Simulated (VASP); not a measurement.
**PtSe2 (1T sheet): single point with PBE**

Slab: PtSe2 (1T sheet), a slab with vacuum.

```xyz
3
Lattice="3.3569 0.0000 0.0000 -1.6785 2.9072 0.0000 0.0000 0.0000 18.0000" Properties=species:S:1:pos:R:3 pbc="T T T"
Pt    0.0000    1.9381    9.0000
Se    1.6785    0.9691   10.3827
Se    0.0000    0.0000    7.6173
```

```yaml
Program: VASP 6.6.1
Task: single point
Functional: PBE
Potentials_or_basis: VASP PAW PBE potentials, release 64 (Pt, Se)
Cutoff: 400 eV
k_mesh: 6 × 6 × 1
Occupations: gaussian, width 0.1 eV
Spin: no spin polarisation
```

| Property | Result |
| --- | --- |
| Largest force | 2.674 eV/Å |
| Band gap on the k mesh | 1.18 eV, indirect (least direct gap 1.50 eV) |

Forces on the atoms (eV/Å):
```
Pt   0.000  0.000  0.000
Se   0.000  0.000  2.674
Se   0.000  0.000 -2.674
```

Levels at points of the mesh, in eV from the valence-band top:
```
           k point  band 9  band 10  band 11  band 12  band 13  band 14
(0.00, 0.00, 0.00)   -2.04     0.00     0.00     3.26     3.26     4.12
(0.50, 0.00, 0.00)   -2.70    -2.45    -2.15     2.45     2.75     4.48
```

It took 37 s on 1 thread of AMD EPYC 9R45 (Zen 5) (shared host), peak memory 0.21 GiB.

Caveat: spin-orbit coupling is left out, which moves the levels of the heavy elements.
